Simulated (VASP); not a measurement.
# MnO2 (R-3m) in VASP: settings compared

MnO2 is run at these levels: PBE, revPBE; tasks: single point.

All numbers are computed with VASP 6.6.1; they aren't measurements. Logs are shortened: lines on timing, memory, paths and dates and some standing lists are left out, and cuts for length are marked.

## 1. The cell of the first run

Symmetry: R-3m, No. 166, trigonal system. Conventional cell: a = 2.857 Å, b = 2.857 Å, c = 13.752 Å, α = 90.00°, β = 90.00°, γ = 120.00°. Within 2.5 Å of Mn (site symmetry -3m) lie 6 O at 1.90 Å. Within 2.6 Å of O (site symmetry 3m) lie 3 Mn at 1.90 Å and 3 O at 2.51 Å.

## 2. Single point, PBE, collinear spin, ferromagnetic start

INCAR reads:

```
  PREC = Accurate
  ENCUT = 700
  EDIFF = 1E-6
  ISMEAR = 1
  SIGMA = 0.27211386245988
  LREAL = False
  LASPH = True
  NELM = 200
  ALGO = Normal
  ISIF = 2
  LWAVE = False
  LCHARG = True
  ISPIN = 2
  MAGMOM = 4 0 0
  LORBIT = 11
  LMAXMIX = 4
  GGA = PE
  LELF = True
  LVHAR = True
  NBANDS = 24
  GGA_COMPAT = False
```

KPOINTS reads:

```
regular mesh
0
Gamma
  6 6 6
```

POSCAR reads:

```
MnO2
1.0
    1.4284348394      0.8247072390      4.5839315268
   -1.4284348394      0.8247072390      4.5839315268
    0.0000000000     -1.6494144781      4.5839315268
Mn O
1 2
Direct
    0.0000000000      0.0000000000      0.0000000000
    0.2643644900      0.2643644900      0.2643644900
    0.7356355100      0.7356355100      0.7356355100
```

Potentials or basis: VASP PAW PBE potentials, release 64 (Mn_sv, O).

The run is started by

```console
cat potpaw_PBE.64/Mn_sv/POTCAR potpaw_PBE.64/O/POTCAR > POTCAR
mpirun -np 1 vasp_std > vasp.out
```

OUTCAR:

```text
PREC = Accurate
   ENCUT = 700
   EDIFF = 1E-6
   ISMEAR = 1
   LREAL = False
   LASPH = True
   NELM = 200
   ISIF = 2
   ISPIN = 2
   LORBIT = 11
   GGA = PE

 ion  position               nearest neighbor table
   1  0.000  0.000  0.000-   3 1.90   2 1.90   3 1.90   3 1.90   2 1.90   2 1.90
   2  0.264  0.264  0.264-   1 1.90   1 1.90   1 1.90
   3  0.736  0.736  0.736-   1 1.90   1 1.90   1 1.90

  LATTYP: Found a trigonal (rhomboedric) cell.
 ALAT       =     4.8716523237
 COS(alpha) =     0.8280515398

  Lattice vectors:

 A1 = (   1.4284348394,   0.8247072390,   4.5839315268)
 A2 = (  -1.4284348394,   0.8247072390,   4.5839315268)
 A3 = (   0.0000000000,  -1.6494144781,   4.5839315268)

Analysis of symmetry for initial positions (statically):
=====================================================================
 Subroutine PRICEL returns:
 Original cell was already a primitive cell.

 Routine SETGRP: Setting up the symmetry group for a
 trigonal (rhombohedral) supercell.

 Subroutine GETGRP returns: Found 12 space group operations
 (whereof 12 operations were pure point group operations)
 out of a pool of 12 trial point group operations.

The static configuration has the point symmetry D_3d.

Analysis of symmetry for dynamics (positions and initial velocities):
=====================================================================
 Subroutine PRICEL returns:
 Original cell was already a primitive cell.

 Routine SETGRP: Setting up the symmetry group for a
 trigonal (rhombohedral) supercell.

 Subroutine GETGRP returns: Found 12 space group operations
 (whereof 12 operations were pure point group operations)
 out of a pool of 12 trial point group operations.

The dynamic configuration has the point symmetry D_3d.

Analysis of structural, dynamic, and magnetic symmetry:
=====================================================================
 Subroutine PRICEL returns:
 Original cell was already a primitive cell.

 Routine SETGRP: Setting up the symmetry group for a
 trigonal (rhombohedral) supercell.

 Subroutine GETGRP returns: Found 12 space group operations
 (whereof 12 operations were pure point group operations)
 out of a pool of 12 trial point group operations.

The overall configuration has the point symmetry D_3d.

 Subroutine INISYM returns: Found 12 space group operations
 (whereof 12 operations are pure point group operations),
 and found     1 'primitive' translations

----------------------------------------------------------------------------------------

                                     Primitive cell

  volume of cell :      32.4003

  direct lattice vectors                    reciprocal lattice vectors
     1.428434839  0.824707239  4.583931527     0.350033468  0.202091917  0.072717782
    -1.428434839  0.824707239  4.583931527    -0.350033468  0.202091917  0.072717782
     0.000000000 -1.649414478  4.583931527     0.000000000 -0.404183833  0.072717782

  length of vectors
     4.871652324  4.871652324  4.871652324     0.410673163  0.410673163  0.410673163

  position of ions in fractional coordinates (direct lattice)
     0.000000000  0.000000000  0.000000000
     0.264364490  0.264364490  0.264364490
     0.735635510  0.735635510  0.735635510

  ion indices of the primitive-cell ions
   primitive index   ion index
                 1           1
                 2           2
                 3           3

----------------------------------------------------------------------------------------

 KPOINTS: regular mesh

Automatic generation of k-mesh.
 Grid dimensions read from file:
 generate k-points for:    6    6    6

 Generating k-lattice:

  Cartesian coordinates                     Fractional coordinates (reciprocal lattice)
     0.058338911  0.033681986  0.012119630     0.166666667 -0.000000000 -0.000000000
    -0.058338911  0.033681986  0.012119630    -0.000000000  0.166666667 -0.000000000
     0.000000000 -0.067363972  0.012119630    -0.000000000 -0.000000000  0.166666667

  Length of vectors
     0.068445527  0.068445527  0.068445527

  Shift w.r.t. Gamma in fractional coordinates (k-lattice)
     0.000000000  0.000000000  0.000000000

 Subroutine IBZKPT returns following result:
 ===========================================

 Found     32 irreducible k-points:

 Following reciprocal coordinates:
            Coordinates               Weight
  0.000000  0.000000  0.000000      1.000000
  0.166667 -0.000000 -0.000000      6.000000
  0.333333  0.000000 -0.000000      6.000000
  0.500000  0.000000 -0.000000      3.000000
  0.166667  0.166667 -0.000000      6.000000
  0.333333  0.166667 -0.000000     12.000000
[... 16 lines left out ...]
  0.500000  0.500000  0.166667      6.000000
 -0.333333  0.500000  0.166667     12.000000
 [... further k-points ...]
   k-points           NKPTS =     32   k-points in BZ     NKDIM =     32   number of bands    NBANDS=     24
   number of dos      NEDOS =    301   number of ions     NIONS =      3
   total plane-waves  NPLWV =  74088
   dimension x,y,z NGX =    42 NGY =   42 NGZ =   42
   dimension x,y,z NGXF=    84 NGYF=   84 NGZF=   84
   ions per type =               1   2
   NGX,Y,Z   is equivalent  to a cutoff of  14.33, 14.33, 14.33 a.u.
   NGXF,Y,Z  is equivalent  to a cutoff of  28.67, 28.67, 28.67 a.u.
 SYSTEM =  unknown system
   PREC   = accura    normal or accurate (medium, high low for compatibility)
   ISTART =      0    job   : 0-new  1-cont  2-samecut
   ICHARG =      2    charge: 1-file 2-atom 10-const
   ISPIN  =      2    spin polarized calculation?
   LNONCOLLINEAR =      F non collinear calculations
   LSORBIT =      F    spin-orbit coupling
   LASPH  =      T    aspherical Exc in radial PAW
   ENCUT  =  700.0 eV  51.45 Ry    7.17 a.u.  10.51 10.51 10.51*2*pi/ulx,y,z
   NELM   =    200;   NELMIN=  2; NELMDL= -5     # of ELM steps
   EDIFF  = 0.1E-05   stopping-criterion for ELM
   LREAL  =      F    real-space projection
   EDIFFG = 0.1E-04   stopping-criterion for IOM
   NSW    =      0    number of steps for IOM
   IBRION =     -1    ionic relax: 0-MD 1-quasi-New 2-CG
   NFREE  =      0    steps in history (QN), initial steepest desc. (CG)
   ISIF   =      2    stress and relaxation
   ISYM   =      2    0-nonsym 1-usesym 2-fastsym
   POTIM  = 0.5000    time-step for ionic-motion
   TEBEG  =    0.0;   TEEND  =   0.0 temperature during run
   PSTRESS=    0.0 pullay stress
   NELECT =      27.0000    total number of electrons
   NUPDOWN=      -1.0000    fix difference up-down
   EMIN   =  10.00;   EMAX   =-10.00  energy-range for DOS
   EFERMI =   0.00;   METHOD = LEGACY
   ISMEAR =     1;   SIGMA  =   0.27  broadening in eV -4-tet -1-fermi 0-gaus
   EFERMI_NEDOS =   21; number of points for ismear=-14 and -15
   IALGO  =     38    algorithm
   IMIX   =      4    mixing-type and parameters
     AMIX     =   0.40;   BMIX     =  1.00
     AMIX_MAG =   1.60;   BMIX_MAG =  1.00
  volume/ion in A,a.u.               =      10.80        72.88
  Fermi-wavevector in a.u.,A,eV,Ry     =   1.540563  2.911243 32.291187  2.373335
  Thomas-Fermi vector in A             =   2.646633
   LORBIT       =     11    0 simple, 1 ext, 2 COOP (PROOUT), +10 PAW based schemes
   GGA     = PE    functional components
   LHFCALC =     F    Hartree Fock is set to
   AEXX    =    0.0000 exact exchange contribution
   IVDW    =     0    specifies the selected vdW correction
   LEPSILON=     F    determine dielectric tensor
   LRPA    =     F    only Hartree local field effects (RPA)
 spin polarized calculation
 Methfessel and Paxton  Order N= 1 SIGMA  =   0.27
  energy-cutoff  :      700.00
  volume of cell :       32.40
 maximum number of plane-waves:      1376
   NGX = 21   NGY = 21   NGZ = 21

 number of electron      27.0000001 magnetization       3.0005824

 Free energy of the ion-electron system (eV)
  ---------------------------------------------------
  ext. energy  EPLUGINS =         0.00000000
  ---------------------------------------------------
  free energy    TOTEN  =       -24.01979965 eV

  energy without entropy =      -24.02199105  energy(sigma->0) =      -24.02053012

 E-fermi :   4.5788     XC(G=0): -10.8677

 val. band max:        4.4178185885   @ k =   0.5000   0.3333   0.3333
 cond. band min:       5.3053747079   @ k =   0.0000   0.0000   0.0000
 fundamental gap:      0.8875561194
 Fermi energy:         4.5787692305

 spin component 1

 k-point     1 :       0.0000    0.0000    0.0000
  band No.  band energies     occupation
      1     -77.1694      1.00000
      2     -45.8138      1.00000
      3     -45.8061      1.00000
      4     -45.8061      1.00000
      5     -15.2006      1.00000
      6     -12.8677      1.00000
[... 16 lines left out ...]
     23      26.2736      0.00000
     24      27.3446      0.00000
[... 598 lines left out ...]
      2     -45.9475      1.00000
      3     -45.8644      1.00000
      4     -45.7869      1.00000
      5     -13.5880      1.00000
      6     -13.3630      1.00000
[... 16 lines left out ...]
     23      23.0438      0.00000
     24      25.6989      0.00000

 [... further k-points ...]

 spin component 2

 k-point     1 :       0.0000    0.0000    0.0000
  band No.  band energies     occupation
      1     -73.9732      1.00000
      2     -42.7384      1.00000
      3     -42.7384      1.00000
      4     -42.5697      1.00000
      5     -15.0423      1.00000
      6     -12.7565      1.00000
[... 16 lines left out ...]
     23      26.7244      0.00000
     24      28.1089      0.00000
[... 598 lines left out ...]
      2     -42.9058      1.00000
      3     -42.8066      1.00000
      4     -42.5353      1.00000
      5     -13.4528      1.00000
      6     -13.2324      1.00000
[... 16 lines left out ...]
     23      23.6093      0.00000
     24      26.3527      0.00000

 [... further k-points ...]

------------------------ aborting loop because EDIFF is reached ----------------------------------------

  FORCE on cell =-STRESS in cart. coord.  units (eV):
  Direction    XX          YY          ZZ          XY          YZ          ZX
  --------------------------------------------------------------------------------------
  -------------------------------------------------------------------------------------
  Total        1.0044818      1.0044818      0.8040689      0.0000000     -0.0000000     -0.0000000
  in kB       49.6710134     49.6710134     39.7607211      0.0000000     -0.0000000     -0.0000000
  external PRESSURE =      46.3675826 kB  Pullay stress =       0.0000000 kB

 VOLUME and BASIS-vectors are now :
 -----------------------------------------------------------------------------
  energy-cutoff  :      700.00
  volume of cell :       32.40
      direct lattice vectors                 reciprocal lattice vectors
     1.428434839  0.824707239  4.583931527     0.350033468  0.202091917  0.072717782
    -1.428434839  0.824707239  4.583931527    -0.350033468  0.202091917  0.072717782
     0.000000000 -1.649414478  4.583931527     0.000000000 -0.404183833  0.072717782

 POSITION                                       TOTAL-FORCE (eV/Angst)
 -----------------------------------------------------------------------------------
      0.00000      0.00000      0.00000         0.000000      0.000000     -0.000000
      0.00000     -0.00000      3.63549         0.000000      0.000000     -0.194311
      0.00000     -0.00000     10.11631         0.000000     -0.000000      0.194311
 -----------------------------------------------------------------------------------
    total drift:                               -0.000000     -0.000000      0.000000

  FREE ENERGIE OF THE ION-ELECTRON SYSTEM (eV)
  ---------------------------------------------------
  free  energy   TOTEN  =       -24.0197996525 eV

  energy  without entropy=      -24.0219910480  energy(sigma->0) =      -24.02053012

 total charge

# of ion       s       p       d       tot
------------------------------------------
    1        2.206   6.113   4.457  12.775
    2        1.578   3.425   0.000   5.003
    3        1.578   3.425   0.000   5.003
--------------------------------------------------
tot          5.362  12.962   4.457  22.781

 magnetization (x)

# of ion       s       p       d       tot
------------------------------------------
    1        0.024   0.018   2.684   2.726
    2        0.004   0.039   0.000   0.043
    3        0.004   0.039   0.000   0.043
--------------------------------------------------
tot          0.031   0.096   2.684   2.811
```

It took 3.2 min on 1 thread of AMD EPYC 7R13 (Zen 3), shared host; peak memory 0.29 GiB.

What came out:

```
Free energy                                           : -24.0198 eV
Pressure                                              : 4.6 GPa
Largest force                                         : 0.194 eV/Å
Band gap on the k mesh                                : 0.89 eV (least direct gap 0.93 eV)
Net moment                                            : 3.00 μB per cell
Site moments                                          : Mn +2.73; O +0.04 μB
Valence electrons inside the program's atomic spheres : Mn 12.78; O 5.00
```

Forces on the atoms (eV/Å):
```
Mn   0.000  0.000  0.000
O    0.000  0.000 -0.194
O    0.000  0.000  0.194
```

Stress tensor (GPa, compression positive):
```
4.97 0.00 0.00
0.00 4.97 0.00
0.00 0.00 3.98
```

Caveat: the k points lie up to 0.43 Å⁻¹ apart; a cell with one magnetic atom can't hold antiferromagnetic order, which such compounds often take. A k mesh can miss the band edges.

## 3. Single point, revPBE, collinear spin, ferromagnetic start

INCAR reads:

```
PREC = Accurate ; ENCUT = 700
EDIFF = 1E-6 ; ISMEAR = 1
SIGMA = 0.1 ; LREAL = F
LASPH = T ; NELM = 200
ALGO = Normal ; ISIF = 2
LWAVE = F ; LCHARG = F
ISPIN = 2 ; MAGMOM = 4 0 0
LORBIT = 11 ; LMAXMIX = 4
GGA = RE ; NBANDS = 24
ISYM = 0 ; GGA_COMPAT = F
```

KPOINTS reads:

```
regular mesh
0
Gamma
  5 5 5
```

POSCAR is that of step 2.

Potentials or basis: VASP PAW PBE potentials, release 64 (Mn_sv, O).

The run is started by

```console
cat potpaw_PBE.64/Mn_sv/POTCAR potpaw_PBE.64/O/POTCAR > POTCAR
mpirun -np 1 vasp_std > vasp.out
```

Run time: 22 min. Hardware: 1 thread of AMD EPYC, shared host; peak memory 0.34 GiB.

It converged, with:

```yaml
Free_energy: -22.9941 eV
Pressure: 8.3 GPa
Largest_force: 0.348 eV/Å
Band_gap_on_the_k_mesh: 1.03 eV
Net_moment: 3.00 μB per cell
Site_moments: Mn +2.74; O +0.04 μB
Valence_electrons_inside_the_program's_atomic_spheres: Mn 12.77; O 5.02
```

Forces on the atoms (eV/Å):
```
Mn   0.000  0.000  0.000
O    0.000  0.000 -0.348
O    0.000  0.000  0.348
```

Stress tensor (GPa, compression positive):
```
8.92 0.00 0.00
0.00 8.92 0.00
0.00 0.00 7.03
```

Levels at points of the mesh, in eV from the valence-band top:
Spin up:
```csv
k point,band 12,band 13,band 14,band 15,band 16,band 17,band 18,band 19
"(0.00, 0.00, 0.00)",-1.28,-1.28,-1.02,-0.24,3.06,3.06,7.47,10.58
```
Spin down:
```
           k point  band 8  band 9  band 10  band 11  band 12  band 13  band 14  band 15  band 16  band 17
(0.00, 0.00, 0.00)   -4.95   -4.95    -1.24    -1.24    -0.85     1.03     1.03     2.69     4.36     4.36
```

Caveat: the k points lie up to 0.52 Å⁻¹ apart; the PAW data sets were made with another functional, which shifts forces and pressure a little; a cell with one magnetic atom can't hold antiferromagnetic order, which such compounds often take.

(Part 1 of 2 ends here.)
